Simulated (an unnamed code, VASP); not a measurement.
## Two plane-wave programs on Ge2Sb2Te5

File INCAR:

```
PREC     = Accurate       # precision mode
ENCUT    = 500            # plane-wave cutoff, eV
EDIFF    = 1E-6           # SCF threshold, eV
ISMEAR   = 0              # smearing method
SIGMA    = 0.05           # smearing width, eV
LREAL    = False          # projectors in reciprocal space
LASPH    = True           # aspherical terms in the spheres
NELM     = 120            # most SCF steps
ALGO     = Normal         # electronic algorithm
ISIF     = 2              # what is computed and relaxed
LWAVE    = False          # write WAVECAR
LCHARG   = False          # write CHGCAR
GGA      = PE             # functional
IVDW     = 12             # dispersion correction
NBANDS   = 44             # bands
GGA_COMPAT= False
```

KPOINTS

```
Automatic mesh
0
Gamma
  10 10 2
```

The input POSCAR:

```
Ge2Sb2Te5
1.0
    4.2321060000      0.0000000000      0.0000000000
   -2.1160530000      3.6651110000      0.0000000000
    0.0000000000      0.0000000000     17.4515110000
Ge Sb Te
2 2 5
Direct
    0.0000000000      0.0000000000      0.3408840000
    0.0000000000      0.0000000000      0.6591160000
    0.3333330000      0.6666670000      0.1135330000
    0.6666670000      0.3333330000      0.8864670000
    0.0000000000      0.0000000000      0.0000000000
    0.3333330000      0.6666670000      0.7875940000
    0.6666670000      0.3333330000      0.2124060000
    0.3333330000      0.6666670000      0.4240420326
    0.6666670000      0.3333330000      0.5759579674
```

Input for the unnamed code:

```yaml
crystal:
  lattice:
    - [4.232106, 0.0, 0.0]
    - [-2.116053, 3.665111, 0.0]
    - [0.0, 0.0, 17.451511]
  atoms:
    - { symbol: Ge, position: [0.0, 0.0, 0.340884] }
    - { symbol: Ge, position: [0.0, 0.0, 0.659116] }
    - { symbol: Sb, position: [0.333333, 0.666667, 0.113533] }
    - { symbol: Sb, position: [0.666667, 0.333333, 0.886467] }
    - { symbol: Te, position: [0.0, 0.0, 0.0] }
    - { symbol: Te, position: [0.333333, 0.666667, 0.787594] }
    - { symbol: Te, position: [0.666667, 0.333333, 0.212406] }
    - { symbol: Te, position: [0.333333, 0.666667, 0.4240420326] }
    - { symbol: Te, position: [0.666667, 0.333333, 0.5759579674] }
scf:
  occupations: { method: gaussian, width: 0.05 }
output:
  forces: true
  stress: false
hamiltonian:
  xc: pbe
  dispersion: d3bj
kpoints:
  mp_grid: { grid: [10, 10, 2] }
```

Alike in both runs: task single point; functional PBE; dispersion D3(BJ); k mesh 10 × 10 × 2; occupations gaussian, width 0.05 eV; no spin polarisation.

|  | VASP | unnamed code |
| --- | --- | --- |
| version | VASP 6.6.1 | unnamed code |
| potentials or method | VASP PAW PBE potentials, release 64 (Ge_d, Sb, Te) | scalar-relativistic, plane waves, PAW |
| plane-wave cutoff (eV) | 500 | 420 |
| valence electrons in the cell | 68 | 138 |

|  | VASP | unnamed code | unnamed code less VASP |
| --- | --- | --- | --- |
| rms of the force components (eV/Å) | 0.040 | 0.045 | +0.0047 |

Atom by atom the forces differ by 0.009 eV/Å (rms over components). VASP's potentials hold 68 valence electrons a cell and the unnamed code's 138, so a difference there can come from the potentials and not from the codes. The unnamed code's warnings: dispersion switch in reach, structure snapped to symmetry.

Spin-orbit coupling is off throughout.

How long it took:

- unnamed code: 9.2 s of wall time on 3 threads of an Intel Xeon at 2.3 GHz, started by `dft run input.yaml --threads 3 --pin off --max-ram 8192MiB --backend cpu --events-out ev --progress --plain --runs-dir out`.

Each time is that of a single run on a shared host, so it is rough. A run may also have computed things that aren't shown. The unnamed code was a development build.
